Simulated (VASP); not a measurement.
## ZrB2: relaxation of shape and atoms at fixed volume with r2SCAN

ZrB2:

```
Zr B
1.0
     3.16322    0.00000    0.00000
    -1.58161    2.73943    0.00000
     0.00000    0.00000    3.52397
Zr B
1 2
Cartesian
  0.0000 0.0000 0.0000
  0.0000 1.8263 1.7620
  1.5816 0.9131 1.7620
```

```json
{"Program": "VASP 6.6.1", "Task": "relaxation of shape and atoms at fixed volume", "Functional": "r2SCAN", "Potentials or basis": "VASP PAW PBE potentials, release 64 (Zr_sv, B)", "Cutoff": "600 eV", "k mesh": "8 × 8 × 8", "Occupations": "gaussian, width 0.05 eV", "Spin": "no spin polarisation", "Dipole correction": "no", "Further INCAR settings": "ALGO = Normal; EDIFF = 1e-06; IBRION = 2; EDIFFG = -0.02; NSW = 60; ISIF = 4"}
```

```yaml
Energy_gained_by_relaxing: 0.1 meV/atom
Ionic_steps: 2
Pressure_after_relaxing: 2.6 GPa
Band_gap_on_the_k_mesh: zero (bands 9 and 10 overlap by 0.68 eV)
```

Stress tensor (GPa, compression positive):
```
2.62 0.00 0.00
0.00 2.62 0.00
0.00 0.00 2.52
```

Step by step:
```
step  energy change (eV)  largest force (eV/Å)  pressure (GPa)  volume (Å³)
   1              0.0000                0.0000            2.54        30.54
   2             -0.0003                0.0000            2.59        30.54
```

Final structure:
```xyz
3
Lattice="3.1594 0.0000 0.0000 -1.5797 2.7361 0.0000 0.0000 0.0000 3.5325" Properties=species:S:1:pos:R:3 pbc="T T T"
Zr    0.0000    0.0000    3.5325
B     0.0000    1.8241    1.7663
B     1.5797    0.9120    1.7663
```

Levels at points of the mesh, in eV from the Fermi level:
| k point | band 5 | band 6 | band 7 | band 8 | band 9 | band 10 | band 11 | band 12 | band 13 |
| --- | --- | --- | --- | --- | --- | --- | --- | --- | --- |
| (0.00, 0.00, 0.00) | -13.65 | -2.74 | -2.74 | -2.66 | -2.60 | 3.68 | 3.68 | 4.48 | 4.48 |
| (0.50, 0.00, 0.00) | -9.55 | -9.21 | -4.15 | -3.27 | -2.77 | 2.32 | 2.50 | 5.26 | 5.34 |
| (0.00, 0.00, 0.50) | -11.56 | -7.41 | -1.01 | -1.01 | 0.42 | 0.42 | 0.90 | 0.90 | 1.99 |
| (0.50, 0.00, 0.50) | -10.67 | -7.54 | -4.88 | -4.37 | -2.22 | 4.01 | 4.29 | 5.63 | 6.57 |

It took 2.5 min on 1 thread of Oxide Virtual Turin-like Processor, on a shared host, peak memory 0.15 GiB.

Caveat: the PAW data sets were made with another functional, which shifts forces and pressure a little.
